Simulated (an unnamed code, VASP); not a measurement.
## Two plane-wave programs on SbS

```xyz
2
Lattice="0.0000 3.0087 3.0087 3.0087 0.0000 3.0087 3.0087 3.0087 0.0000" Properties=species:S:1:pos:R:3 pbc="T T T"
Sb    0.0000    0.0000    0.0000
S     1.5044    1.5044    1.5044
```

Alike in both runs: task single point; functional PBE; k mesh 7 × 7 × 7; no spin polarisation.

|  | VASP | unnamed code |
| --- | --- | --- |
| version | VASP 6.6.1 | unnamed code |
| potentials or method | VASP PAW PBE potentials, release 64 (Sb, S), cutoff 500 eV | PAW plane waves |
| occupations | methfessel-paxton of order 1, width 0.0163 eV | cold, width 0.0163 eV |
| valence electrons in the cell | 11 | 21 |

|  | VASP | unnamed code | unnamed code less VASP |
| --- | --- | --- | --- |
| pressure (GPa) | 10.2 | 10.3 | +0.04 |

VASP's potentials hold 11 valence electrons a cell and the unnamed code's 21, so a difference there can come from the potentials and not from the codes.

Neither program's run includes spin-orbit coupling.
